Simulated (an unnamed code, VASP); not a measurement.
SiNi: VASP beside the unnamed code

```
Ni Si
1.0
     5.15386    0.00000    0.00000
     0.00000    3.37574    0.00000
     0.00000    0.00000    5.61807
Ni Si
4 4
Direct
  0.00829 0.25000 0.18846
  0.49171 0.75000 0.68846
  0.99171 0.75000 0.81154
  0.50829 0.25000 0.31154
  0.17873 0.25000 0.58413
  0.32127 0.75000 0.08413
  0.82127 0.75000 0.41587
  0.67873 0.25000 0.91587
```

Alike in both runs: task single point; functional PBE; k mesh 8 × 10 × 6; occupations gaussian, width 0.1 eV; no spin polarisation.

|  | VASP | unnamed code |
| --- | --- | --- |
| version | VASP 6.6.1 | unnamed code |
| potentials or method | VASP PAW PBE potentials, release 64 (Ni, Si) | scalar-relativistic, plane waves, PAW |
| plane-wave cutoff (eV) | 600 | 600 |
| valence electrons in the cell | 56 | 88 |

|  | VASP | unnamed code | unnamed code less VASP |
| --- | --- | --- | --- |
| gap on the k mesh at the Fermi level (eV) | none | none | - |
| pressure (GPa) | 0.0 | 0.0 | 0.00 |
| traceless stress, the component that is largest in VASP (GPa) | -0.10 | -0.01 | +0.094 |
| rms of the force components (eV/Å) | 0.004 | 0.001 | -0.0036 |

Atom by atom the forces differ by 0.005 eV/Å (rms over components). A gap of «none» marks a metal or a gap that the smearing closes. VASP's potentials hold 56 valence electrons a cell and the unnamed code's 88, so a difference there can come from the potentials and not from the codes.

Time and hardware:

|  | VASP | unnamed code |
| --- | --- | --- |
| wall time | not given | 50 s |
| run on | 1 core | 4 threads |
| processor | virtual AMD Turin | Arm Neoverse V1 |
| launch command | `mpirun -np 1 vasp_std > vasp.out` | `dft run input.yaml --threads 4 --pin off --max-ram 12288MiB --backend cpu --events-out ev --progress --plain --runs-dir out` |

Each time is that of a single run on a host shared with other jobs, which can slow it. A time includes anything else that the run computed. The unnamed code was a development build. These times show the scale of the cost.
